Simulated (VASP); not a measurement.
**Co4W: single point with PBE**

Co4W:

```
Co W
1.0
     2.56773    0.00000    0.00000
    -1.28387    2.22372    0.00000
     0.00000    0.00000   20.72840
Co W
8 2
Cartesian
  0.0000 1.4825 1.0364
  0.0000 1.4825 9.3278
  0.0000 1.4825 13.4735
  0.0000 1.4825 17.6191
  1.2839 0.7412 3.1093
  1.2839 0.7412 7.2549
  1.2839 0.7412 11.4006
  1.2839 0.7412 19.6920
  0.0000 1.4825 5.1821
  1.2839 0.7412 15.5463
```

```
Program             : VASP 6.6.1
Task                : single point
Functional          : PBE
Potentials or basis : VASP PAW PBE potentials, release 64 (Co, W_sv)
Cutoff              : 600 eV
k mesh              : 6 × 6 × 1
Occupations         : gaussian, width 0.1 eV
Spin                : collinear spin, ferromagnetic start
Starting moments    : [3.0, 3.0, 3.0, 3.0, 3.0, 3.0, 3.0, 3.0, 0.0, 0.0] μB
```

```json
{"Pressure": "7.0 GPa", "Largest force": "0.995 eV/Å", "Net moment": "8.45 μB per cell", "Site moments": "Co +1.60, +0.66 (each value once); W -0.17 μB", "Valence electrons inside the program's atomic spheres": "Co 8.11, 8.33 (each value once); W 12.52"}
```

Forces on the atoms (eV/Å):
```
Co   0.000  0.000 -0.397
Co   0.000  0.000  0.397
Co   0.000  0.000 -0.995
Co   0.000  0.000  0.995
Co   0.000  0.000 -0.995
Co   0.000  0.000  0.995
Co   0.000  0.000 -0.397
Co   0.000  0.000  0.397
W    0.000  0.000  0.000
W    0.000  0.000  0.000
```

Stress tensor (GPa, compression positive):
```
10.62  0.00  0.00
 0.00 10.62  0.00
 0.00  0.00 -0.18
```

Levels at points of the mesh, in eV from the Fermi level:
Spin up:
```csv
k point,band 54,band 55,band 56,band 57,band 58,band 59
"(0.00, 0.00, 0.00)",-0.90,-0.84,-0.81,-0.81,-0.78,-0.78
"(0.50, 0.00, 0.00)",0.29,0.98,1.24,1.43,2.38,2.58
```
Spin down:
| k point | band 42 | band 43 | band 44 | band 45 | band 46 | band 47 |
| --- | --- | --- | --- | --- | --- | --- |
| (0.00, 0.00, 0.00) | -0.74 | -0.73 | -0.73 | -0.61 | -0.61 | -0.56 |
| (0.50, 0.00, 0.00) | 0.12 | 0.55 | 0.65 | 0.65 | 0.72 | 0.72 |

Run time: 11 min on 1 thread of Oxide Virtual Turin-like Processor, on a shared host, peak memory 0.38 GiB.

Caveat: the k points lie up to 0.47 Å⁻¹ apart; spin-orbit coupling is left out, which moves the levels of the heavy elements.
